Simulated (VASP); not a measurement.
A run of VASP 6.6.1 is set up as follows.

File INCAR:

```
ALGO = Normal ; EDIFF = 1E-7
ENCUT = 520 ; GGA = PS
ISIF = 2 ; ISMEAR = -1
LASPH = T ; LCHARG = F
LREAL = F ; LWAVE = F
NBANDS = 33 ; NELM = 80
PREC = Accurate ; SIGMA = 0.05
```

The input KPOINTS:

```
k-points
0
Gamma
  6 6 9
```

POSCAR

```
CrO2
1.0
    4.4210000000      0.0000000000      0.0000000000
    0.0000000000      4.4210000000      0.0000000000
    0.0000000000      0.0000000000      2.9170000000
Cr O
2 4
Direct
    0.5000000000      0.5000000000      0.5000000000
    0.0000000000      0.0000000000      0.0000000000
    0.8010000000      0.1990000000      0.5000000000
    0.6990000000      0.6990000000      0.0000000000
    0.1990000000      0.8010000000      0.5000000000
    0.3010000000      0.3010000000      0.0000000000
```

Potentials or basis: VASP PAW PBE potentials, release 64 (Cr_pv, O).

The run is started by

```console
$ cat potpaw_PBE.64/Cr_pv/POTCAR potpaw_PBE.64/O/POTCAR > POTCAR
$ mpirun -np 1 vasp_std > vasp.out
```

Q: Estimate the band gap on the k mesh.

A: Zero (band 24 reaches 6.05 eV, above the bottom of band 25 at 5.38 eV).

Q: Estimate the pressure.

A: -13.2 GPa.

Q: Predict the largest force.

A: 0.217 eV/Å.

Forces in eV/Å, atoms in the order of the input:
```
Cr   0.000  0.000  0.000
Cr   0.000  0.000  0.000
O   -0.153  0.153  0.000
O    0.153  0.153  0.000
O    0.153 -0.153  0.000
O   -0.153 -0.153  0.000
```

Caveat: the PAW data sets were made with another functional, which shifts forces and pressure a little; the run has no spin polarisation; semilocal functionals often make such compounds metallic where correlation or magnetic order opens a gap, which also shifts bond lengths. Spin polarisation is off, so any magnetic state and its effect on volume and gap are missing.

Cost: the PBEsol single point behind this (6 atoms in its input) took 1.7 min of wall time on one MPI rank of Intel Xeon Platinum 8375C (Ice Lake). The host was shared with other jobs.
